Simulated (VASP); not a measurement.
A run of VASP 6.6.1 is set up as follows.

INCAR

```
  ALGO = Normal
  EDIFF = 1E-6
  ENCUT = 500
  GGA = PE
  GGA_COMPAT = F
  ISIF = 2
  ISMEAR = 0
  ISPIN = 2
  LASPH = T
  LCHARG = F
  LMAXMIX = 4
  LORBIT = 11
  LREAL = F
  LWAVE = F
  MAGMOM = 0 3 0
  NBANDS = 27
  NELM = 200
  PREC = Accurate
  SIGMA = 0.1
```

Contents of KPOINTS:

```
k-points
0
Gamma
  6 6 4
```

The input POSCAR:

```
NbCrCl
1.0
    4.1596151600      0.0000000000      0.0000000000
   -2.0798075800      3.6023324000      0.0000000000
    0.0000000000      0.0000000000      3.8587261000
Nb Cr Cl
1 1 1
Direct
    0.3333333300      0.6666666700      0.5000000000
    0.0000000000      0.0000000000      0.5000000000
    0.6666666700      0.3333333300      0.0000000000
```

Potentials or basis: VASP PAW PBE potentials, release 64 (Nb_sv, Cr_pv, Cl).

Command:

```bash
$ cat potpaw_PBE.64/Nb_sv/POTCAR potpaw_PBE.64/Cr_pv/POTCAR potpaw_PBE.64/Cl/POTCAR > POTCAR
$ mpirun -np 1 vasp_std > vasp.out
```

(1) Estimate the pressure.

(2) What does it give for the net moment?

## Answers

(1) -1.8 GPa.

(2) 0.82 μB per cell.

Caveat: the k points lie up to 0.41 Å⁻¹ apart; a cell with one magnetic atom can't hold antiferromagnetic order, which such compounds often take.

Time and hardware: the PBE single point behind this (3 atoms in its input) needed 70 s on one MPI rank of Intel Xeon (Emerald Rapids). The host was shared with other jobs.
